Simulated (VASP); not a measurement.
# Si5GeC6 (P3m1) in VASP: a series of runs

Runs on Si5GeC6. Level: PBE. Tasks: single point.

Everything below comes from runs of VASP 6.6.1. Logs are shortened: lines on timing, memory, paths and dates and some standing lists are left out, and cuts for length are marked.

## 1. The cell of the first run

Symmetry: P3m1, No. 156, trigonal system. Conventional cell: a = 3.118 Å, b = 3.118 Å, c = 15.365 Å, α = 90.00°, β = 90.00°, γ = 120.00°. Within 2.5 Å of Si (site symmetry 3m) lie 4 C at 1.90 to 1.91 Å. Si (site symmetry 3m) has 4 C at 1.91 Å within 2.5 Å. Within 2.5 Å of Si (site symmetry 3m) lie 4 C at 1.89 to 1.90 Å. Si (site symmetry 3m) has 4 C at 1.91 Å within 2.5 Å. Si (site symmetry 3m) has 4 C at 1.91 Å within 2.5 Å. Within 2.6 Å of Ge (site symmetry 3m) lie 4 C at 1.94 to 2.01 Å. C (site symmetry 3m) has 4 Si at 1.91 Å within 2.5 Å. C (site symmetry 3m) has 4 Si at 1.91 Å within 2.5 Å.

## 2. Single point, PBE

The input, INCAR:

```
SYSTEM = Si5GeC6
ALGO = Normal ; EDIFF = 1E-6
ENCUT = 520 ; GGA = PE
ISIF = 2 ; ISMEAR = 0
LASPH = .True. ; LCHARG = .True.
LELF = .True. ; LREAL = .False.
LVHAR = .True. ; LWAVE = .False.
NBANDS = 41 ; NELM = 60
PREC = Accurate ; SIGMA = 0.1
```

The input, KPOINTS:

```
k-points
0
Gamma
  6 6 1
  0 0 0
```

The input, POSCAR:

```
Si5GeC6
1.0
    3.1178012000      0.0000000000      0.0000000000
   -1.5589006000      2.7000951000      0.0000000000
    0.0000000000      0.0000000000     15.3652333000
Si Ge C
5 1 6
Direct
    0.6666667000      0.3333333000      0.0052850000
    0.6666667000      0.3333333000      0.3350770000
    0.6666667000      0.3333333000      0.6645860000
    0.0000000000      0.0000000000      0.1702110000
    0.0000000000      0.0000000000      0.4999550000
    0.0000000000      0.0000000000      0.8344940000
    0.6666667000      0.3333333000      0.1295180000
    0.6666667000      0.3333333000      0.4592350000
    0.6666667000      0.3333333000      0.7878940000
    0.0000000000      0.0000000000      0.2943730000
    0.0000000000      0.0000000000      0.6240920000
    0.0000000000      0.0000000000      0.9652800000
```

Potentials or basis: VASP PAW PBE potentials, release 64 (Si, Ge_d, C).

Started as:

```bash
$ cat potpaw_PBE.64/Si/POTCAR potpaw_PBE.64/Ge_d/POTCAR potpaw_PBE.64/C/POTCAR > POTCAR
$ mpirun -np 1 vasp_std > vasp.out
```

OUTCAR:

```text
SYSTEM = Si5GeC6
   EDIFF = 1E-6
   ENCUT = 520
   GGA = PE
   ISIF = 2
   ISMEAR = 0
   LASPH = .True.
   LREAL = .False.
   NELM = 60
   PREC = Accurate

 ion  position               nearest neighbor table
   1  0.667  0.333  0.005-  12 1.90  12 1.90  12 1.90   7 1.91   4 3.11   4 3.11   4 3.11
   2  0.667  0.333  0.335-  10 1.91  10 1.91  10 1.91   8 1.91   4 3.11   4 3.11   4 3.11   5 3.11
                             5 3.11   5 3.11
   3  0.667  0.333  0.665-   9 1.89  11 1.90  11 1.90  11 1.90   5 3.10   5 3.10   5 3.10
   4  0.000  0.000  0.170-   7 1.91   7 1.91   7 1.91  10 1.91   2 3.11   2 3.11   2 3.11   1 3.11
                             1 3.11   1 3.11
   5  0.000  0.000  0.500-   8 1.91   8 1.91   8 1.91  11 1.91   3 3.10   3 3.10   3 3.10   2 3.11
                             2 3.11   2 3.11
   6  0.000  0.000  0.834-   9 1.94   9 1.94   9 1.94  12 2.01
   7  0.667  0.333  0.130-   4 1.91   4 1.91   4 1.91   1 1.91
   8  0.667  0.333  0.459-   5 1.91   5 1.91   5 1.91   2 1.91
   9  0.667  0.333  0.788-   3 1.89   6 1.94   6 1.94   6 1.94
  10  0.000  0.000  0.294-   2 1.91   2 1.91   2 1.91   4 1.91
  11  0.000  0.000  0.624-   3 1.90   3 1.90   3 1.90   5 1.91
  12  0.000  0.000  0.965-   1 1.90   1 1.90   1 1.90   6 2.01

  LATTYP: Found a hexagonal cell.
 ALAT       =     3.1178012000
 C/A-ratio  =     4.9282273995

  Lattice vectors:

 A1 = (   3.1178012000,   0.0000000000,   0.0000000000)
 A2 = (  -1.5589006000,   2.7000951000,   0.0000000000)
 A3 = (   0.0000000000,   0.0000000000,  15.3652333000)

Analysis of symmetry for initial positions (statically):
=====================================================================
 Subroutine PRICEL returns:
 Original cell was already a primitive cell.

 Routine SETGRP: Setting up the symmetry group for a
 hexagonal supercell.

 Subroutine GETGRP returns: Found  6 space group operations
 (whereof  6 operations were pure point group operations)
 out of a pool of 24 trial point group operations.

The static configuration has the point symmetry C_3v.

Analysis of symmetry for dynamics (positions and initial velocities):
=====================================================================
 Subroutine PRICEL returns:
 Original cell was already a primitive cell.

 Routine SETGRP: Setting up the symmetry group for a
 hexagonal supercell.

 Subroutine GETGRP returns: Found  6 space group operations
 (whereof  6 operations were pure point group operations)
[... 116 lines left out ...]
   NUPDOWN=      -1.0000    fix difference up-down
   EMIN   =  10.00;   EMAX   =-10.00  energy-range for DOS
   EFERMI =   0.00;   METHOD = LEGACY
   ISMEAR =     0;   SIGMA  =   0.10  broadening in eV -4-tet -1-fermi 0-gaus
   EFERMI_NEDOS =   21; number of points for ismear=-14 and -15
   IALGO  =     38    algorithm
   IMIX   =      4    mixing-type and parameters
     AMIX     =   0.40;   BMIX     =  1.00
     AMIX_MAG =   1.60;   BMIX_MAG =  1.00
  volume/ion in A,a.u.               =      10.78        72.74
  Fermi-wavevector in a.u.,A,eV,Ry     =   1.253031  2.367886 21.362339  1.570088
  Thomas-Fermi vector in A             =   2.386904
   LORBIT       =      0    0 simple, 1 ext, 2 COOP (PROOUT), +10 PAW based schemes
   GGA     = PE    functional components
   LHFCALC =     F    Hartree Fock is set to
   AEXX    =    0.0000 exact exchange contribution
   IVDW    =     0    specifies the selected vdW correction
   LEPSILON=     F    determine dielectric tensor
   LRPA    =     F    only Hartree local field effects (RPA)
 non-spin polarized calculation
 Gauss-broadening in eV      SIGMA  =   0.10
  energy-cutoff  :      520.00
  volume of cell :      129.35
 maximum number of plane-waves:      3500
 NGX is ok and might be reduce to    24
   NGX = 11   NGY = 11   NGZ = 57

 number of electron      57.9999995 magnetization

 Free energy of the ion-electron system (eV)
  ---------------------------------------------------
  ext. energy  EPLUGINS =         0.00000000
  ---------------------------------------------------
  free energy    TOTEN  =       -87.94915824 eV

  energy without entropy =      -87.94915824  energy(sigma->0) =      -87.94915824

 E-fermi :   8.6022     XC(G=0): -11.3408

 val. band max:        8.0642095199   @ k =   0.0000   0.0000   0.0000
 cond. band min:      10.2170803565   @ k =   0.3333   0.3333   0.0000
 fundamental gap:      2.1528708367
 Fermi energy:         8.6021718905

 k-point     1 :       0.0000    0.0000    0.0000
  band No.  band energies     occupation
      1     -15.9665      2.00000
      2     -15.9467      2.00000
      3     -15.9467      2.00000
      4     -15.8575      2.00000
      5     -15.8575      2.00000
      6      -7.6183      2.00000
[... 297 lines left out ...]
     40      16.2827      0.00000
     41      16.3515      0.00000

------------------------ aborting loop because EDIFF is reached ----------------------------------------

  FORCE on cell =-STRESS in cart. coord.  units (eV):
  Direction    XX          YY          ZZ          XY          YZ          ZX
  --------------------------------------------------------------------------------------
  -------------------------------------------------------------------------------------
  Total       -0.0746784     -0.0746784     -0.0228933     -0.0000000      0.0000000     -0.0000000
  in kB       -0.9249936     -0.9249937     -0.2835649     -0.0000000      0.0000000     -0.0000000
  external PRESSURE =      -0.7111840 kB  Pullay stress =       0.0000000 kB

 VOLUME and BASIS-vectors are now :
 -----------------------------------------------------------------------------
  energy-cutoff  :      520.00
  volume of cell :      129.35
      direct lattice vectors                 reciprocal lattice vectors
     3.117801200  0.000000000  0.000000000     0.320738859  0.185178663  0.000000000
    -1.558900600  2.700095100  0.000000000     0.000000000  0.370357326  0.000000000
     0.000000000  0.000000000 15.365233300     0.000000000  0.000000000  0.065081993

 POSITION                                       TOTAL-FORCE (eV/Angst)
 -----------------------------------------------------------------------------------
      1.55890      0.90003      0.08121        -0.000000      0.000000     -0.001605
      1.55890      0.90003      5.14854        -0.000000      0.000000      0.008437
      1.55890      0.90003     10.21152        -0.000000      0.000000      0.001546
      0.00000      0.00000      2.61533         0.000000      0.000000     -0.004797
      0.00000      0.00000      7.68193        -0.000000      0.000000     -0.005843
      0.00000      0.00000     12.82219        -0.000000      0.000000     -0.027107
      1.55890      0.90003      1.99007         0.000000     -0.000000      0.000399
      1.55890      0.90003      7.05625         0.000000     -0.000000     -0.004989
      1.55890      0.90003     12.10618        -0.000000     -0.000000      0.028247
      0.00000      0.00000      4.52311        -0.000000     -0.000000      0.003109
      0.00000      0.00000      9.58932        -0.000000     -0.000000      0.003954
      0.00000      0.00000     14.83175         0.000000      0.000000     -0.001353
 -----------------------------------------------------------------------------------
    total drift:                               -0.000128      0.000073     -0.001308

  FREE ENERGIE OF THE ION-ELECTRON SYSTEM (eV)
  ---------------------------------------------------
  free  energy   TOTEN  =       -87.9491582403 eV

  energy  without entropy=      -87.9491582403  energy(sigma->0) =      -87.94915824
```

OSZICAR:

```text
N       E                     dE             d eps       ncg     rms          rms(c)
DAV:   1     0.354542609973E+03    0.35454E+03   -0.25740E+04   809   0.214E+03
DAV:   2    -0.357908568811E+02   -0.39033E+03   -0.36037E+03   704   0.628E+02
DAV:   3    -0.951406406607E+02   -0.59350E+02   -0.58501E+02   660   0.126E+02
DAV:   4    -0.985475996562E+02   -0.34070E+01   -0.33937E+01   772   0.347E+01
DAV:   5    -0.986511737582E+02   -0.10357E+00   -0.10347E+00   724   0.584E+00    0.204E+01
DAV:   6    -0.881756312691E+02    0.10476E+02   -0.31669E+01   795   0.249E+01    0.881E+00
DAV:   7    -0.879945889682E+02    0.18104E+00   -0.33423E+00   739   0.691E+00    0.407E+00
DAV:   8    -0.879520598424E+02    0.42529E-01   -0.21927E-01   825   0.310E+00    0.121E+00
DAV:   9    -0.879481336033E+02    0.39262E-02   -0.31021E-02   796   0.981E-01    0.206E-01
DAV:  10    -0.879489064979E+02   -0.77289E-03   -0.32783E-03   804   0.402E-01    0.119E-01
DAV:  11    -0.879491582074E+02   -0.25171E-03   -0.44249E-04   700   0.118E-01    0.268E-02
DAV:  12    -0.879491545883E+02    0.36190E-05   -0.61222E-05   835   0.673E-02    0.133E-02
DAV:  13    -0.879491575419E+02   -0.29535E-05   -0.11930E-05   740   0.227E-02    0.640E-03
DAV:  14    -0.879491582403E+02   -0.69837E-06   -0.16171E-06   531   0.650E-03
   1 F= -.87949158E+02 E0= -.87949158E+02  d E =-.846212E-15
```

It took 30 s on 1 thread of Intel Xeon Platinum 8488C (Sapphire Rapids), shared host; peak memory 0.24 GiB.

Results:

- Free energy: -87.9492 eV
- Pressure: -0.1 GPa
- Largest force: 0.028 eV/Å
- Band gap on the k mesh: 2.15 eV, indirect (least direct gap 3.80 eV)

Forces in eV/Å, atoms in the order of the input:
```
Si   0.000  0.000 -0.002
Si   0.000  0.000  0.008
Si   0.000  0.000  0.002
Si   0.000  0.000 -0.005
Si   0.000  0.000 -0.006
Ge   0.000  0.000 -0.027
C    0.000  0.000  0.000
C    0.000  0.000 -0.005
C    0.000  0.000  0.028
C    0.000  0.000  0.003
C    0.000  0.000  0.004
C    0.000  0.000 -0.001
```

## 3. Single point, PBE

The input, INCAR:

```
SYSTEM = Si5GeC6
PREC = Accurate ; ENCUT = 520
EDIFF = 1E-7 ; ISMEAR = 0
SIGMA = 0.02 ; LREAL = .FALSE.
LASPH = .TRUE. ; NELM = 100
ALGO = Normal ; ISIF = 2
LWAVE = .FALSE. ; LCHARG = .TRUE.
GGA = PE ; LELF = .TRUE.
LVHAR = .TRUE. ; NBANDS = 41
```

The input, KPOINTS:

```
Automatic mesh
0
G
  12 12 2
  0 0 0
```

The input, POSCAR:

```
Si5GeC6
1.0
    3.1178012328      0.0000000000      0.0000000000
   -1.5589006164      2.7000950716      0.0000000000
    0.0000000000      0.0000000000     15.3652333000
Si Ge C
5 1 6
Direct
    0.6666666667      0.3333333333      0.0052850000
    0.6666666667      0.3333333333      0.3350770000
    0.6666666667      0.3333333333      0.6645860000
    0.0000000000      0.0000000000      0.1702110000
    0.0000000000      0.0000000000      0.4999550000
    0.0000000000      0.0000000000      0.8344940000
    0.6666666667      0.3333333333      0.1295180000
    0.6666666667      0.3333333333      0.4592350000
    0.6666666667      0.3333333333      0.7878940000
    0.0000000000      0.0000000000      0.2943730000
    0.0000000000      0.0000000000      0.6240920000
    0.0000000000      0.0000000000      0.9652800000
```

Potentials or basis: VASP PAW PBE potentials, release 64 (Si, Ge_d, C).

Started as:

```bash
$ cat potpaw_PBE.64/Si/POTCAR potpaw_PBE.64/Ge_d/POTCAR potpaw_PBE.64/C/POTCAR > POTCAR
$ mpirun -np 1 vasp_std > vasp.out
```

OUTCAR:

```text
SYSTEM = Si5GeC6
   PREC = Accurate
   ENCUT = 520
   EDIFF = 1E-7
   ISMEAR = 0
   LREAL = .FALSE.
   LASPH = .TRUE.
   NELM = 100
   ISIF = 2
   GGA = PE

 ion  position               nearest neighbor table
   1  0.667  0.333  0.005-  12 1.90  12 1.90  12 1.90   7 1.91   4 3.11   4 3.11   4 3.11
   2  0.667  0.333  0.335-  10 1.91  10 1.91  10 1.91   8 1.91   4 3.11   4 3.11   4 3.11   5 3.11
                             5 3.11   5 3.11
   3  0.667  0.333  0.665-   9 1.89  11 1.90  11 1.90  11 1.90   5 3.10   5 3.10   5 3.10
   4  0.000  0.000  0.170-   7 1.91   7 1.91   7 1.91  10 1.91   2 3.11   2 3.11   2 3.11   1 3.11
                             1 3.11   1 3.11
   5  0.000  0.000  0.500-   8 1.91   8 1.91   8 1.91  11 1.91   3 3.10   3 3.10   3 3.10   2 3.11
                             2 3.11   2 3.11
[... 1293 lines left out ...]
     3.117801233  0.000000000  0.000000000     0.320738856  0.185178665  0.000000000
    -1.558900616  2.700095072  0.000000000     0.000000000  0.370357329  0.000000000
     0.000000000  0.000000000 15.365233300     0.000000000  0.000000000  0.065081993

 POSITION                                       TOTAL-FORCE (eV/Angst)
 -----------------------------------------------------------------------------------
      1.55890      0.90003      0.08121        -0.000000      0.000000      0.002126
      1.55890      0.90003      5.14854        -0.000000      0.000000      0.002380
      1.55890      0.90003     10.21152        -0.000000      0.000000      0.003915
      0.00000      0.00000      2.61533        -0.000000      0.000000      0.001812
      0.00000      0.00000      7.68193        -0.000000      0.000000      0.002151
      0.00000      0.00000     12.82219         0.000000     -0.000000     -0.019412
      1.55890      0.90003      1.99007        -0.000000      0.000000     -0.002840
      1.55890      0.90003      7.05625        -0.000000      0.000000     -0.002085
      1.55890      0.90003     12.10618         0.000000      0.000000      0.023288
      0.00000      0.00000      4.52311        -0.000000      0.000000     -0.002208
      0.00000      0.00000      9.58932         0.000000      0.000000     -0.002742
      0.00000      0.00000     14.83175        -0.000000      0.000000     -0.006385
 -----------------------------------------------------------------------------------
    total drift:                               -0.000001      0.000000     -0.001629

  FREE ENERGIE OF THE ION-ELECTRON SYSTEM (eV)
  ---------------------------------------------------
  free  energy   TOTEN  =       -88.0032092173 eV

  energy  without entropy=      -88.0032092173  energy(sigma->0) =      -88.00320922
```

OSZICAR:

```text
N       E                     dE             d eps       ncg     rms          rms(c)
DAV:   1     0.357619282832E+03    0.35762E+03   -0.25949E+04  4222   0.211E+03
DAV:   2    -0.377038505151E+02   -0.39532E+03   -0.36751E+03  3780   0.638E+02
DAV:   3    -0.954252447973E+02   -0.57721E+02   -0.56941E+02  3556   0.124E+02
DAV:   4    -0.985813157634E+02   -0.31561E+01   -0.31446E+01  4200   0.335E+01
DAV:   5    -0.986679814930E+02   -0.86666E-01   -0.86595E-01  3920   0.543E+00    0.204E+01
DAV:   6    -0.882217601599E+02    0.10446E+02   -0.31464E+01  4228   0.249E+01    0.883E+00
DAV:   7    -0.880494837232E+02    0.17228E+00   -0.33583E+00  4071   0.696E+00    0.406E+00
DAV:   8    -0.880063202125E+02    0.43164E-01   -0.21822E-01  4423   0.310E+00    0.124E+00
DAV:   9    -0.880022129079E+02    0.41073E-02   -0.30959E-02  4344   0.970E-01    0.206E-01
DAV:  10    -0.880029567652E+02   -0.74386E-03   -0.32921E-03  4382   0.405E-01    0.119E-01
DAV:  11    -0.880032076989E+02   -0.25093E-03   -0.44268E-04  3912   0.118E-01    0.259E-02
DAV:  12    -0.880032057175E+02    0.19815E-05   -0.62581E-05  4438   0.673E-02    0.125E-02
DAV:  13    -0.880032084608E+02   -0.27433E-05   -0.10304E-05  4072   0.213E-02    0.644E-03
DAV:  14    -0.880032091723E+02   -0.71153E-06   -0.16159E-06  3797   0.607E-03    0.200E-03
DAV:  15    -0.880032092173E+02   -0.44943E-07   -0.18491E-07  2991   0.221E-03
   1 F= -.88003209E+02 E0= -.88003209E+02  d E =-.301588E-18
```

stdout:

```text
POSCAR found type information on POSCAR SiGeC
 POSCAR found :  3 types and      12 ions
 scaLAPACK will be used
 LDA part: xc-table for (Slater+PW92), standard interpolation
 POSCAR, INCAR and KPOINTS ok, starting setup
 FFT: planning ... GRIDC
 FFT: planning ... GRID_SOFT
 FFT: planning ... GRID
 WAVECAR not read
 entering main loop
```

It took 2.6 min on 1 thread of Intel Xeon Platinum 8488C (Sapphire Rapids), shared host; peak memory 0.33 GiB.

What came out:

```
Free energy            : -88.0032 eV
Pressure               : -0.1 GPa
Largest force          : 0.023 eV/Å
Band gap on the k mesh : 2.16 eV, indirect (least direct gap 3.80 eV)
```

Forces on the atoms (eV/Å):
```
Si   0.000  0.000  0.002
Si   0.000  0.000  0.002
Si   0.000  0.000  0.004
Si   0.000  0.000  0.002
Si   0.000  0.000  0.002
Ge   0.000  0.000 -0.019
C    0.000  0.000 -0.003
C    0.000  0.000 -0.002
C    0.000  0.000  0.023
C    0.000  0.000 -0.002
C    0.000  0.000 -0.003
C    0.000  0.000 -0.006
```
